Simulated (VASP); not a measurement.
# Ag3Os (P6_3/mmc) in VASP: single point with PBE

Aim: the single point of Ag3Os with PBE.

Program: VASP 6.6.1. These are calculated values, not measurements. Logs are shortened: lines on timing, memory, paths and dates and some standing lists are left out, and cuts for length are marked.

## (1) The cell of the first run

The structure is hexagonal, space group P6_3/mmc (No. 194). The conventional cell has a = 4.519 Å, b = 4.519 Å, c = 8.213 Å, α = 90.00°, β = 90.00°, γ = 120.00°. Ag (site symmetry 3m) has 8 Ag at 2.69 to 2.97 Å and 3 Os at 2.70 Å within 3.5 Å. Ag (site symmetry -6m2) has 8 Ag at 2.76 to 2.94 Å and 6 Os at 3.32 Å within 3.6 Å. Os (site symmetry -3m) has 12 Ag at 2.70 to 3.32 Å within 3.6 Å.

The cell was generated, and may not be a known phase.

## (2) Single point, PBE

File INCAR:

```
ALGO     = Normal         # electronic algorithm
EDIFF    = 1E-6           # SCF threshold, eV
ENCUT    = 600            # plane-wave cutoff, eV
GGA      = PE             # functional
GGA_COMPAT= F            
ISIF     = 2              # what is computed and relaxed
ISMEAR   = 0              # smearing method
LASPH    = T              # aspherical terms in the spheres
LCHARG   = F              # write CHGCAR
LREAL    = F              # projectors in reciprocal space
LWAVE    = F              # write WAVECAR
NBANDS   = 51             # bands
NELM     = 120            # most SCF steps
PREC     = Accurate       # precision mode
SIGMA    = 0.2            # smearing width, eV
```

File KPOINTS:

```
k-points
0
Gamma
  4 4 2
```

File POSCAR:

```
Ag3Os
1.0
    4.5189999009      0.0000000000      0.0000000000
   -2.2594999504      3.9135687138      0.0000000000
    0.0000000000      0.0000000000      8.2134789393
Ag Os
6 2
Direct
    0.3333333333      0.6666666667      0.5862689854
    0.6666666667      0.3333333333      0.0862689854
    0.6666666667      0.3333333333      0.4137310146
    0.3333333333      0.6666666667      0.9137310146
    0.3333333333      0.6666666667      0.2500000000
    0.6666666667      0.3333333333      0.7500000000
    0.0000000000      0.0000000000      0.0000000000
    0.0000000000      0.0000000000      0.5000000000
```

Potentials or basis: VASP PAW PBE potentials, release 64 (Ag, Os).

Command:

```sh
$ cat potpaw_PBE.64/Ag/POTCAR potpaw_PBE.64/Os/POTCAR > POTCAR
$ mpirun -np 1 vasp_std > vasp.out
```

OUTCAR:

```text
EDIFF = 1E-6
   ENCUT = 600
   GGA = PE
   ISIF = 2
   ISMEAR = 0
   LASPH = T
   LREAL = F
   NELM = 120
   PREC = Accurate

 ion  position               nearest neighbor table
   1  0.333  0.667  0.586-   4 2.69   8 2.70   8 2.70   8 2.70   5 2.76   6 2.94   6 2.94   6 2.94
                             3 2.97   3 2.97   3 2.97
   2  0.667  0.333  0.086-   3 2.69   7 2.70   7 2.70   7 2.70   6 2.76   5 2.94   5 2.94   5 2.94
                             4 2.97   4 2.97   4 2.97
   3  0.667  0.333  0.414-   2 2.69   8 2.70   8 2.70   8 2.70   6 2.76   5 2.94   5 2.94   5 2.94
                             1 2.97   1 2.97   1 2.97
   4  0.333  0.667  0.914-   1 2.69   7 2.70   7 2.70   7 2.70   5 2.76   6 2.94   6 2.94   6 2.94
                             2 2.97   2 2.97   2 2.97
   5  0.333  0.667  0.250-   1 2.76   4 2.76   2 2.94   3 2.94   2 2.94   3 2.94   3 2.94   2 2.94
                             7 3.32   8 3.32   7 3.32   8 3.32   7 3.32   8 3.32
   6  0.667  0.333  0.750-   2 2.76   3 2.76   1 2.94   4 2.94   1 2.94   4 2.94   1 2.94   4 2.94
                             7 3.32   8 3.32   7 3.32   8 3.32   7 3.32   8 3.32
   7  0.000  0.000  0.000-   2 2.70   4 2.70   4 2.70   2 2.70   2 2.70   4 2.70   5 3.32   6 3.32
                             6 3.32   5 3.32   6 3.32   5 3.32
   8  0.000  0.000  0.500-   1 2.70   3 2.70   1 2.70   3 2.70   3 2.70   1 2.70   5 3.32   6 3.32
                             6 3.32   5 3.32   6 3.32   5 3.32

  LATTYP: Found a hexagonal cell.
 ALAT       =     4.5189999009
 C/A-ratio  =     1.8175435095

  Lattice vectors:

 A1 = (   4.5189999009,   0.0000000000,   0.0000000000)
 A2 = (  -2.2594999504,   3.9135687138,   0.0000000000)
 A3 = (   0.0000000000,   0.0000000000,   8.2134789393)

Analysis of symmetry for initial positions (statically):
=====================================================================
 Subroutine PRICEL returns:
 Original cell was already a primitive cell.

 Routine SETGRP: Setting up the symmetry group for a
 hexagonal supercell.

 Subroutine GETGRP returns: Found 24 space group operations
 (whereof 12 operations were pure point group operations)
 out of a pool of 24 trial point group operations.

The static configuration has the point symmetry D_3d.
 The point group associated with its full space group is D_6h.

Analysis of symmetry for dynamics (positions and initial velocities):
=====================================================================
 Subroutine PRICEL returns:
 Original cell was already a primitive cell.

 Routine SETGRP: Setting up the symmetry group for a
 hexagonal supercell.

 Subroutine GETGRP returns: Found 24 space group operations
 (whereof 12 operations were pure point group operations)
 out of a pool of 24 trial point group operations.

The dynamic configuration has the point symmetry D_3d.
 The point group associated with its full space group is D_6h.

 Subroutine INISYM returns: Found 24 space group operations
 (whereof 12 operations are pure point group operations),
 and found     1 'primitive' translations

----------------------------------------------------------------------------------------

                                     Primitive cell

  volume of cell :     145.2588

  direct lattice vectors                    reciprocal lattice vectors
     4.518999901  0.000000000  0.000000000     0.221287900  0.127760629  0.000000000
    -2.259499950  3.913568714  0.000000000     0.000000000  0.255521258  0.000000000
     0.000000000  0.000000000  8.213478939     0.000000000  0.000000000  0.121751088

  length of vectors
     4.518999901  4.518999901  8.213478939     0.255521258  0.255521258  0.121751088

  position of ions in fractional coordinates (direct lattice)
     0.333333333  0.666666667  0.586268985
     0.666666667  0.333333333  0.086268985
     0.666666667  0.333333333  0.413731015
     0.333333333  0.666666667  0.913731015
     0.333333333  0.666666667  0.250000000
     0.666666667  0.333333333  0.750000000
     0.000000000  0.000000000  0.000000000
     0.000000000  0.000000000  0.500000000

  ion indices of the primitive-cell ions
   primitive index   ion index
                 1           1
                 2           2
                 3           3
                 4           4
                 5           5
                 6           6
                 7           7
                 8           8

----------------------------------------------------------------------------------------

 KPOINTS: k-points

Automatic generation of k-mesh.
 Grid dimensions read from file:
 generate k-points for:    4    4    2

 Generating k-lattice:

  Cartesian coordinates                     Fractional coordinates (reciprocal lattice)
     0.055321975  0.031940157  0.000000000     0.250000000  0.000000000  0.000000000
     0.000000000  0.063880314  0.000000000     0.000000000  0.250000000  0.000000000
     0.000000000  0.000000000  0.060875544     0.000000000  0.000000000  0.500000000

  Length of vectors
     0.063880314  0.063880314  0.060875544

  Shift w.r.t. Gamma in fractional coordinates (k-lattice)
     0.000000000  0.000000000  0.000000000

 Subroutine IBZKPT returns following result:
 ===========================================

 Found      8 irreducible k-points:

 Following reciprocal coordinates:
            Coordinates               Weight
  0.000000  0.000000  0.000000      1.000000
  0.250000  0.000000  0.000000      6.000000
  0.500000  0.000000  0.000000      3.000000
  0.250000  0.250000  0.000000      6.000000
  0.000000  0.000000  0.500000      1.000000
  0.250000  0.000000  0.500000      6.000000
  0.500000  0.000000  0.500000      3.000000
  0.250000  0.250000  0.500000      6.000000
   k-points           NKPTS =      8   k-points in BZ     NKDIM =      8   number of bands    NBANDS=     51
   number of dos      NEDOS =    301   number of ions     NIONS =      8
   total plane-waves  NPLWV =  90720
   dimension x,y,z NGX =    36 NGY =   36 NGZ =   70
   dimension x,y,z NGXF=    72 NGYF=   72 NGZF=  140
   ions per type =               6   2
   NGX,Y,Z   is equivalent  to a cutoff of  13.24, 13.24, 14.17 a.u.
   NGXF,Y,Z  is equivalent  to a cutoff of  26.49, 26.49, 28.34 a.u.
 SYSTEM =  unknown system
   PREC   = accura    normal or accurate (medium, high low for compatibility)
   ISTART =      0    job   : 0-new  1-cont  2-samecut
   ICHARG =      2    charge: 1-file 2-atom 10-const
   ISPIN  =      1    spin polarized calculation?
   LNONCOLLINEAR =      F non collinear calculations
   LSORBIT =      F    spin-orbit coupling
   LASPH  =      T    aspherical Exc in radial PAW
   ENCUT  =  600.0 eV  44.10 Ry    6.64 a.u.   9.03  9.03 16.40*2*pi/ulx,y,z
   NELM   =    120;   NELMIN=  2; NELMDL= -5     # of ELM steps
   EDIFF  = 0.1E-05   stopping-criterion for ELM
   LREAL  =      F    real-space projection
   EDIFFG = 0.1E-04   stopping-criterion for IOM
   NSW    =      0    number of steps for IOM
   IBRION =     -1    ionic relax: 0-MD 1-quasi-New 2-CG
   NFREE  =      0    steps in history (QN), initial steepest desc. (CG)
   ISIF   =      2    stress and relaxation
   ISYM   =      2    0-nonsym 1-usesym 2-fastsym
   POTIM  = 0.5000    time-step for ionic-motion
   TEBEG  =    0.0;   TEEND  =   0.0 temperature during run
   PSTRESS=    0.0 pullay stress
   NELECT =      82.0000    total number of electrons
   NUPDOWN=      -1.0000    fix difference up-down
   EMIN   =  10.00;   EMAX   =-10.00  energy-range for DOS
   EFERMI =   0.00;   METHOD = LEGACY
   ISMEAR =     0;   SIGMA  =   0.20  broadening in eV -4-tet -1-fermi 0-gaus
   EFERMI_NEDOS =   21; number of points for ismear=-14 and -15
   IALGO  =     38    algorithm
   IMIX   =      4    mixing-type and parameters
     AMIX     =   0.40;   BMIX     =  1.00
     AMIX_MAG =   1.60;   BMIX_MAG =  1.00
  volume/ion in A,a.u.               =      18.16       122.53
  Fermi-wavevector in a.u.,A,eV,Ry     =   1.353003  2.556804 24.907044  1.830616
  Thomas-Fermi vector in A             =   2.480294
   LORBIT       =      0    0 simple, 1 ext, 2 COOP (PROOUT), +10 PAW based schemes
   GGA     = PE    functional components
   LHFCALC =     F    Hartree Fock is set to
   AEXX    =    0.0000 exact exchange contribution
   IVDW    =     0    specifies the selected vdW correction
   LEPSILON=     F    determine dielectric tensor
   LRPA    =     F    only Hartree local field effects (RPA)
 non-spin polarized calculation
 Gauss-broadening in eV      SIGMA  =   0.20
  energy-cutoff  :      600.00
  volume of cell :      145.26
 maximum number of plane-waves:      4872
   NGX = 19   NGY = 19   NGZ = 33

 number of electron      81.9999997 magnetization

 Free energy of the ion-electron system (eV)
  ---------------------------------------------------
  ext. energy  EPLUGINS =         0.00000000
  ---------------------------------------------------
  free energy    TOTEN  =       -30.38871629 eV

  energy without entropy =      -30.12435278  energy(sigma->0) =      -30.25653453

 E-fermi :   6.8838     XC(G=0): -11.9693

 val. band max:        6.8767961914   @ k =   0.5000   0.0000   0.0000
 cond. band min:       6.9307265784   @ k =   0.0000   0.0000   0.0000
 fundamental gap:      0.0539303870
 Fermi energy:         6.8837625610

 k-point     1 :       0.0000    0.0000    0.0000
  band No.  band energies     occupation
      1      -0.6449      2.00000
      2       0.7152      2.00000
      3       0.8773      2.00000
      4       1.2068      2.00000
      5       1.2068      2.00000
      6       1.2822      2.00000
[... 43 lines left out ...]
     50      13.5641      0.00000
     51      13.6686      0.00000

 k-point     2 :       0.2500    0.0000    0.0000
  band No.  band energies     occupation
      1       0.0433      2.00000
      2       0.7362      2.00000
      3       0.8600      2.00000
      4       1.1972      2.00000
      5       1.3277      2.00000
      6       1.3706      2.00000
[... 316 lines left out ...]
 k-point     8 :       0.2500    0.2500    0.5000
  band No.  band energies     occupation
      1       0.9725      2.00000
      2       0.9725      2.00000
      3       1.2472      2.00000
      4       1.2472      2.00000
      5       1.3750      2.00000
      6       1.3750      2.00000
[... 43 lines left out ...]
     50      12.4226      0.00000
     51      13.1253      0.00000

------------------------ aborting loop because EDIFF is reached ----------------------------------------

  FORCE on cell =-STRESS in cart. coord.  units (eV):
  Direction    XX          YY          ZZ          XY          YZ          ZX
  --------------------------------------------------------------------------------------
  -------------------------------------------------------------------------------------
  Total       -0.1736829     -0.1736829      0.0015344     -0.0000000      0.0000000     -0.0000000
  in kB       -1.9156897     -1.9156897      0.0169238     -0.0000000      0.0000000     -0.0000000
  external PRESSURE =      -1.2714852 kB  Pullay stress =       0.0000000 kB

 VOLUME and BASIS-vectors are now :
 -----------------------------------------------------------------------------
  energy-cutoff  :      600.00
  volume of cell :      145.26
      direct lattice vectors                 reciprocal lattice vectors
     4.518999901  0.000000000  0.000000000     0.221287900  0.127760629  0.000000000
    -2.259499950  3.913568714  0.000000000     0.000000000  0.255521258  0.000000000
     0.000000000  0.000000000  8.213478939     0.000000000  0.000000000  0.121751088

 POSITION                                       TOTAL-FORCE (eV/Angst)
 -----------------------------------------------------------------------------------
     -0.00000      2.60905      4.81531        -0.000000     -0.000000     -0.003696
      2.25950      1.30452      0.70857        -0.000000     -0.000000     -0.003696
      2.25950      1.30452      3.39817        -0.000000      0.000000      0.003696
     -0.00000      2.60905      7.50491         0.000000     -0.000000      0.003696
     -0.00000      2.60905      2.05337         0.000000     -0.000000     -0.000000
      2.25950      1.30452      6.16011        -0.000000      0.000000     -0.000000
      0.00000      0.00000      0.00000         0.000000     -0.000000     -0.000000
      0.00000      0.00000      4.10674        -0.000000     -0.000000     -0.000000
 -----------------------------------------------------------------------------------
    total drift:                               -0.000000      0.000000      0.000000

  FREE ENERGIE OF THE ION-ELECTRON SYSTEM (eV)
  ---------------------------------------------------
  free  energy   TOTEN  =       -30.3887162908 eV

  energy  without entropy=      -30.1243527752  energy(sigma->0) =      -30.25653453
```

It took 68 s on 1 thread of Intel Xeon 8481C, shared host; peak memory 0.31 GiB.

What came out:

| Property | Result |
| --- | --- |
| Free energy | -30.3887 eV |
| Pressure | -0.1 GPa |
| Largest force | 0.004 eV/Å |
| Band gap on the k mesh | zero (bands 41 and 42 overlap by 0.26 eV) |

Forces on the atoms (eV/Å):
```
Ag   0.000  0.000 -0.004
Ag   0.000  0.000 -0.004
Ag   0.000  0.000  0.004
Ag   0.000  0.000  0.004
Ag   0.000  0.000  0.000
Ag   0.000  0.000  0.000
Os   0.000  0.000  0.000
Os   0.000  0.000  0.000
```

Caveat: the k points lie up to 0.40 Å⁻¹ apart; spin-orbit coupling is left out, which moves the levels of the heavy elements.

The gap in the log of VASP goes by the Fermi energy; the results here count the filled bands.